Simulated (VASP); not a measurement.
# SiO2 (P-3m1) in VASP: notebook, part 2 of 2

VASP 6.6.1. The steps go on from the part before.

## Step 4: Single point, PBE+D3(BJ)

This run uses another cell than the first one, of 9.10 Å³/atom.

Input file INCAR:

```
ALGO = Normal
EDIFF = 1E-6
ENCUT = 600
GGA = PE
GGA_COMPAT = False
ISIF = 2
ISMEAR = 0
IVDW = 12
LASPH = True
LCHARG = True
LELF = True
LREAL = False
LVHAR = True
LWAVE = False
NBANDS = 15
NELM = 120
PREC = Accurate
SIGMA = 0.1
```

Input file KPOINTS:

```
k-points
0
Gamma
  6 6 4
```

Input file POSCAR:

```
SiO2
1.0
    2.6312005000      0.0000000000      0.0000000000
   -1.3156002500      2.2786864800      0.0000000000
    0.0000000000      0.0000000000      4.5519840000
Si O
1 2
Direct
    0.0000000000      0.0000000000      0.0000000000
    0.3333333300      0.6666666700      0.7619093900
    0.6666666700      0.3333333300      0.2380906100
```

Potentials or basis: VASP PAW PBE potentials, release 64 (Si, O).

Launch:

```console
$ cat potpaw_PBE.64/Si/POTCAR potpaw_PBE.64/O/POTCAR > POTCAR
$ mpirun -np 1 vasp_std > vasp.out
```

OUTCAR:

```text
EDIFF = 1E-6
   ENCUT = 600
   GGA = PE
   ISIF = 2
   ISMEAR = 0
   IVDW = 12
   LASPH = True
   LREAL = False
   NELM = 120
   PREC = Accurate
 IVDW          = 12

 ion  position               nearest neighbor table
   1  0.000  0.000  0.000-   2 1.87   3 1.87   3 1.87   2 1.87   3 1.87   2 1.87
   2  0.333  0.667  0.762-   1 1.87   1 1.87   1 1.87
   3  0.667  0.333  0.238-   1 1.87   1 1.87   1 1.87

  LATTYP: Found a hexagonal cell.
 ALAT       =     2.6312005000
 C/A-ratio  =     1.7300027117

  Lattice vectors:

 A1 = (   2.6312005000,   0.0000000000,   0.0000000000)
 A2 = (  -1.3156002500,   2.2786864800,   0.0000000000)
 A3 = (   0.0000000000,   0.0000000000,   4.5519840000)

Analysis of symmetry for initial positions (statically):
=====================================================================
 Subroutine PRICEL returns:
 Original cell was already a primitive cell.

 Routine SETGRP: Setting up the symmetry group for a
 hexagonal supercell.

 Subroutine GETGRP returns: Found 12 space group operations
[... 179 lines left out ...]
      4       3.6685      2.00000
      5       3.6685      2.00000
      6       4.3904      2.00000
      7       4.3904      2.00000
      8       4.6703      2.00000
      9      10.2338      0.00000
     10      13.2451      0.00000
     11      18.4052      0.00000
     12      18.4052      0.00000
     13      19.6212      0.00000
     14      21.2818      0.00000
[... 401 lines left out ...]
      2     -12.4546      2.00000
      3      -2.2067      2.00000
      4      -0.9047      2.00000
      5      -0.9047      2.00000
      6       0.3678      2.00000
      7       3.8162      2.00000
      8       3.8162      2.00000
      9      13.5136      0.00000
     10      14.8060      0.00000
     11      14.8060      0.00000
     12      18.9000      0.00000
     13      22.3423      0.00000
     14      22.3423      0.00000
     15      22.4436      0.00000

------------------------ aborting loop because EDIFF is reached ----------------------------------------

 Edisp (eV)   -0.59572

 E8    (eV) :    -0.2004

  FORCE on cell =-STRESS in cart. coord.  units (eV):
  Direction    XX          YY          ZZ          XY          YZ          ZX
  --------------------------------------------------------------------------------------
  -------------------------------------------------------------------------------------
  Total       0.64111     0.64111    -7.52648     0.00000     0.00000     0.00000
  in kB      37.63624    37.63624  -441.83796     0.00000     0.00000     0.00000
  external pressure =     -122.19 kB  Pullay stress =        0.00 kB

 VOLUME and BASIS-vectors are now :
 -----------------------------------------------------------------------------
  energy-cutoff  :      600.00
  volume of cell :       27.29
      direct lattice vectors                 reciprocal lattice vectors
     2.631200500  0.000000000  0.000000000     0.380054656  0.219424657  0.000000000
    -1.315600250  2.278686480  0.000000000     0.000000000  0.438849315  0.000000000
     0.000000000  0.000000000  4.551984000     0.000000000  0.000000000  0.219684428

 POSITION                                       TOTAL-FORCE (eV/Angst)
 -----------------------------------------------------------------------------------
      0.00000      0.00000      0.00000        -0.000000      0.000000      0.000000
     -0.00000      1.51912      3.46820        -0.000000      0.000000      3.941607
      1.31560      0.75956      1.08378         0.000000      0.000000     -3.941607
 -----------------------------------------------------------------------------------
    total drift:                               -0.000000      0.000000     -0.000000

  FREE ENERGIE OF THE ION-ELECTRON SYSTEM (eV)
  ---------------------------------------------------
  free  energy   TOTEN  =       -22.5939838340 eV

  energy  without entropy=      -22.5939838340  energy(sigma->0) =      -22.59398383
```

stdout:

```text
POSCAR found type information on POSCAR SiO
 POSCAR found :  2 types and       3 ions
 scaLAPACK will be used
 LDA part: xc-table for (Slater+PW92), standard interpolation
 POSCAR, INCAR and KPOINTS ok, starting setup
 FFT: planning ... GRIDC
 FFT: planning ... GRID_SOFT
 FFT: planning ... GRID
 WAVECAR not read
 entering main loop
```

It took 5.7 s on 1 thread of Intel Xeon 8481C, shared host; peak memory 0.16 GiB.

Results:

- Free energy: -22.5940 eV
- Pressure: -12.2 GPa
- Largest force: 3.942 eV/Å
- Band gap on the k mesh: 5.56 eV
- Dispersion energy per atom: -0.199 eV

Forces in eV/Å, atoms in the order of the input:
```
Si   0.000  0.000  0.000
O    0.000  0.000  3.942
O    0.000  0.000 -3.942
```

Caveat: the k points lie up to 0.46 Å⁻¹ apart; forces of over 1 eV/Å act on the atoms, so gaps and moduli don't describe the material at rest.

## Step 5: Relaxation of cell and atoms, PBE+D3(BJ)

Input file INCAR:

```
PREC     = Accurate       # precision mode
ENCUT    = 600            # plane-wave cutoff, eV
EDIFF    = 1E-7           # SCF threshold, eV
ISMEAR   = 0              # smearing method
SIGMA    = 0.02           # smearing width, eV
LREAL    = False          # projectors in reciprocal space
LASPH    = True           # aspherical terms in the spheres
NELM     = 120            # most SCF steps
ALGO     = Normal         # electronic algorithm
ISIF     = 3              # what is computed and relaxed
LWAVE    = False          # write WAVECAR
LCHARG   = False          # write CHGCAR
GGA      = PE             # functional
IVDW     = 12             # dispersion correction
IBRION   = 2              # ionic algorithm
NSW      = 100            # ionic steps
EDIFFG   = -0.01          # ionic threshold
GGA_COMPAT= False        
NELMIN   = 4
```

Input file KPOINTS:

```
regular mesh
0
Gamma
  12 12 6
```

Input file POSCAR:

```
SiO2
1.0
    2.6864178247      0.0000000000      0.0000000000
   -1.3432089124      2.3265060814      0.0000000000
    0.0000000000      0.0000000000      4.5862574355
Si O
1 2
Direct
    0.0000000000      0.0000000000      0.0000000000
    0.3333333333      0.6666666667      0.8003724373
    0.6666666667      0.3333333333      0.1996275627
```

Launch:

```console
$ cat potpaw_PBE.64/Si/POTCAR potpaw_PBE.64/O/POTCAR > POTCAR
$ mpirun -np 1 vasp_std > vasp.out
```

Wall time 2.3 min (1 thread of Intel Xeon 8481C, shared host); peak memory 0.19 GiB.

Results (log left out):

```
Free energy                           : -23.2927 eV
Relaxed volume                        : 9.50 Å³/atom
Relaxed cell                          : a = 2.690 Å, b = 2.690 Å, c = 4.548 Å, α = 90.00°, β = 90.00°, γ = 120.00°
Space group after relaxing (to 0.1 Å) : P-3m1 (No. 164)
Energy gained by relaxing             : 0.1 meV/atom
Ionic steps                           : 9
Pressure after relaxing               : -0.1 GPa
Largest force after relaxing          : 0.004 eV/Å
Band gap on the k mesh                : 6.06 eV (least direct gap 6.30 eV)
Dispersion energy per atom            : -0.189 eV
```

Forces in eV/Å, atoms in the order of the input:
```
Si   0.000  0.000  0.000
O    0.000  0.000 -0.004
O    0.000  0.000  0.004
```

Stress tensor (GPa, compression positive):
```
-0.14  0.00  0.00
 0.00 -0.14  0.00
 0.00  0.00  0.04
```

Step by step:
| step | energy change (eV) | largest force (eV/Å) | pressure (GPa) | volume (Å³) |
| --- | --- | --- | --- | --- |
| 1 | 0.0000 | 0.0085 | 0.27 | 28.66 |
| 2 | -0.0001 | 0.0153 | -0.50 | 28.73 |
| 3 | -0.0001 | 0.0059 | -0.19 | 28.70 |
| 4 | -0.0001 | 0.0260 | -0.04 | 28.68 |
| 5 | -0.0001 | 0.0262 | -0.04 | 28.68 |
| 6 | -0.0002 | 0.0230 | -0.05 | 28.65 |
| 7 | -0.0003 | 0.0134 | -0.07 | 28.57 |
| 8 | -0.0003 | 0.0056 | -0.10 | 28.42 |
| 9 | -0.0003 | 0.0036 | -0.08 | 28.49 |

Final structure:
```
CELL_PARAMETERS angstrom
2.68958 0.00000 0.00000
-1.34479 2.32925 0.00000
0.00000 0.00000 4.54800
ATOMIC_POSITIONS crystal
Si 0.00000 0.00000 0.00000
O 0.33333 0.66667 0.79895
O 0.66667 0.33333 0.20105
```

Levels at points of the mesh, in eV from the valence-band top:
```csv
k point,band 5,band 6,band 7,band 8,band 9,band 10,band 11,band 12
"(0.00, 0.00, 0.00)",-2.38,-1.28,-1.28,-0.24,6.06,8.13,13.14,13.14
"(0.50, 0.00, 0.00)",-4.17,-2.34,-1.66,-1.24,7.64,10.20,12.26,14.53
"(0.00, 0.00, 0.50)",-2.35,-1.67,-1.30,-1.30,7.04,8.13,12.99,13.07
"(0.50, 0.00, 0.50)",-4.11,-1.76,-1.74,-1.25,7.77,9.90,12.70,15.08
```

## Step 6: Single point, PBE+D3(BJ)

This run uses another cell than the first one, of 9.58 Å³/atom.

Input file INCAR:

```
SYSTEM = SiO2
ALGO = Normal
EDIFF = 1E-6
ENCUT = 600
GGA = PE
GGA_COMPAT = .False.
ISIF = 2
ISMEAR = 0
IVDW = 12
LASPH = .True.
LCHARG = .False.
LREAL = .False.
LWAVE = .False.
NBANDS = 15
NELM = 120
PREC = Accurate
SIGMA = 0.02
```

Input file KPOINTS:

```
k-points
0
Gamma
  12 12 6
  0 0 0
```

Input file POSCAR:

```
SiO2
1.0
    2.6864638520      0.0000000000      0.0000000000
   -1.3432319260      2.3265459422      0.0000000000
    0.0000000000      0.0000000000      4.6002460761
Si O
1 2
Direct
    0.0000000000      0.0000000000      0.0000000000
    0.3333333333      0.6666666667      0.8009750658
    0.6666666667      0.3333333333      0.1990249342
```

Potentials or basis: VASP PAW PBE potentials, release 64 (Si, O).

Launch:

```console
$ cat potpaw_PBE.64/Si/POTCAR potpaw_PBE.64/O/POTCAR > POTCAR
$ mpirun -np 1 vasp_std > vasp.out
```

OUTCAR:

```text
SYSTEM = SiO2
   EDIFF = 1E-6
   ENCUT = 600
   GGA = PE
   ISIF = 2
   ISMEAR = 0
   IVDW = 12
   LASPH = .True.
   LREAL = .False.
   NELM = 120
   PREC = Accurate
 IVDW          = 12

 ion  position               nearest neighbor table
   1  0.000  0.000  0.000-   2 1.80   3 1.80   3 1.80   2 1.80   3 1.80   2 1.80
   2  0.333  0.667  0.801-   1 1.80   1 1.80   1 1.80
   3  0.667  0.333  0.199-   1 1.80   1 1.80   1 1.80

  LATTYP: Found a hexagonal cell.
 ALAT       =     2.6864638520
 C/A-ratio  =     1.7123796669

  Lattice vectors:

 A1 = (   2.6864638520,   0.0000000000,   0.0000000000)
 A2 = (  -1.3432319260,   2.3265459422,   0.0000000000)
 A3 = (   0.0000000000,   0.0000000000,   4.6002460761)

Analysis of symmetry for initial positions (statically):
=====================================================================
 Subroutine PRICEL returns:
 Original cell was already a primitive cell.

 Routine SETGRP: Setting up the symmetry group for a
 hexagonal supercell.

 Subroutine GETGRP returns: Found 12 space group operations
 (whereof 12 operations were pure point group operations)
[... 182 lines left out ...]
      7       2.9221      2.00000
      8       3.8970      2.00000
      9      10.2847      0.00000
     10      12.3490      0.00000
     11      17.3584      0.00000
     12      17.3584      0.00000
     13      17.9336      0.00000
     14      20.7368      0.00000
[... 401 lines left out ...]
      2     -13.3282      2.00000
      3      -0.8167      2.00000
      4      -0.2308      2.00000
      5       1.2385      2.00000
      6       1.7319      2.00000
      7       2.9121      2.00000
      8       3.9379      2.00000
      9      11.8977      0.00000
     10      13.5189      0.00000
     11      15.8677      0.00000
     12      18.1481      0.00000
     13      18.2503      0.00000
     14      19.3274      0.00000
     15      21.8325      0.00000

 [... further k-points ...]

------------------------ aborting loop because EDIFF is reached ----------------------------------------

 Edisp (eV)   -0.56028

 E8    (eV) :    -0.1879

  FORCE on cell =-STRESS in cart. coord.  units (eV):
  Direction    XX          YY          ZZ          XY          YZ          ZX
  --------------------------------------------------------------------------------------
  -------------------------------------------------------------------------------------
  Total       0.09531     0.09531    -0.06500     0.00000     0.00000     0.00000
  in kB       5.31110     5.31110    -3.62191     0.00000     0.00000     0.00000
  external pressure =        2.33 kB  Pullay stress =        0.00 kB

 VOLUME and BASIS-vectors are now :
 -----------------------------------------------------------------------------
  energy-cutoff  :      600.00
  volume of cell :       28.75
      direct lattice vectors                 reciprocal lattice vectors
     2.686463852  0.000000000  0.000000000     0.372236537  0.214910865  0.000000000
    -1.343231926  2.326545942  0.000000000     0.000000000  0.429821729  0.000000000
     0.000000000  0.000000000  4.600246076     0.000000000  0.000000000  0.217379676

 POSITION                                       TOTAL-FORCE (eV/Angst)
 -----------------------------------------------------------------------------------
      0.00000      0.00000      0.00000        -0.000000      0.000000      0.000000
     -0.00000      1.55103      3.68468         0.000000      0.000000     -0.012092
      1.34323      0.77552      0.91556        -0.000000     -0.000000      0.012092
 -----------------------------------------------------------------------------------
    total drift:                               -0.000000      0.000000      0.000000

  FREE ENERGIE OF THE ION-ELECTRON SYSTEM (eV)
  ---------------------------------------------------
  free  energy   TOTEN  =       -23.2923870820 eV

  energy  without entropy=      -23.2923870820  energy(sigma->0) =      -23.29238708
```

Wall time 22 s (1 thread of Intel Xeon 8481C, shared host); peak memory 0.2 GiB.

What came out:

| Property | Result |
| --- | --- |
| Free energy | -23.2924 eV |
| Pressure | 0.2 GPa |
| Largest force | 0.012 eV/Å |
| Band gap on the k mesh | 6.13 eV (least direct gap 6.39 eV) |
| Dispersion energy per atom | -0.187 eV |

Forces in eV/Å, atoms in the order of the input:
```
Si   0.000  0.000  0.000
O    0.000  0.000 -0.012
O    0.000  0.000  0.012
```

Stress tensor (GPa, compression positive):
```
 0.53  0.00  0.00
 0.00  0.53  0.00
 0.00  0.00 -0.36
```

Levels at points of the mesh, in eV from the valence-band top:
| k point | band 6 | band 7 | band 8 | band 9 | band 10 | band 11 |
| --- | --- | --- | --- | --- | --- | --- |
| (0.00, 0.00, 0.00) | -1.23 | -1.23 | -0.26 | 6.13 | 8.19 | 13.20 |
| (0.50, 0.00, 0.00) | -2.29 | -1.63 | -1.20 | 7.71 | 10.24 | 12.29 |
| (0.00, 0.00, 0.50) | -1.60 | -1.25 | -1.25 | 7.09 | 8.19 | 12.79 |
| (0.50, 0.00, 0.50) | -1.74 | -1.72 | -1.22 | 7.82 | 9.96 | 12.69 |

A k mesh can miss the band edges.

## Step 7: Summary

| task | cell | k mesh | smearing | gap on the mesh (eV) | pressure (GPa) | relaxed volume (Å³/atom) | largest force (eV/Å) |
| --- | --- | --- | --- | --- | --- | --- | --- |
| single point | a = 2.686, b = 2.686, c = 4.586 Å, angles 90.0, 90.0, 120.0°, 3 atoms, atomic positions A | 6 × 6 × 4 | gaussian 0.1 eV | 6.12 | 0.3 | - | 0.01 |
| relaxation of cell and atoms | relaxed from a = 2.631, b = 2.631, c = 4.552 Å, angles 90.0, 90.0, 120.0°, 3 atoms, atomic positions B | 6 × 6 × 4 | gaussian 0.1 eV | 6.07 | 0.0 | 9.51 | 0.03 |
| single point | a = 2.631, b = 2.631, c = 4.552 Å, angles 90.0, 90.0, 120.0°, 3 atoms, atomic positions B | 6 × 6 × 4 | gaussian 0.1 eV | 5.56 | -12.2 | - | 3.94 |
| relaxation of cell and atoms | relaxed from a = 2.686, b = 2.686, c = 4.586 Å, angles 90.0, 90.0, 120.0°, 3 atoms, atomic positions A | 12 × 12 × 6 | gaussian 0.02 eV | 6.06 | -0.1 | 9.50 | - |
| single point | a = 2.686, b = 2.686, c = 4.600 Å, angles 90.0, 90.0, 120.0°, 3 atoms, atomic positions C | 12 × 12 × 6 | gaussian 0.02 eV | 6.13 | 0.2 | - | 0.01 |

Alike in all rows: level PBE+D3(BJ); potentials or basis VASP PAW PBE potentials, release 64 (Si, O); no spin polarisation; cutoff (eV) 600.

Caveats: some runs use coarse meshes; forces of over 1 eV/Å act on the atoms, so gaps and moduli don't describe the material at rest (at least some runs).

Total energies depend on the potentials used, so only differences within one code and one set of settings carry meaning.
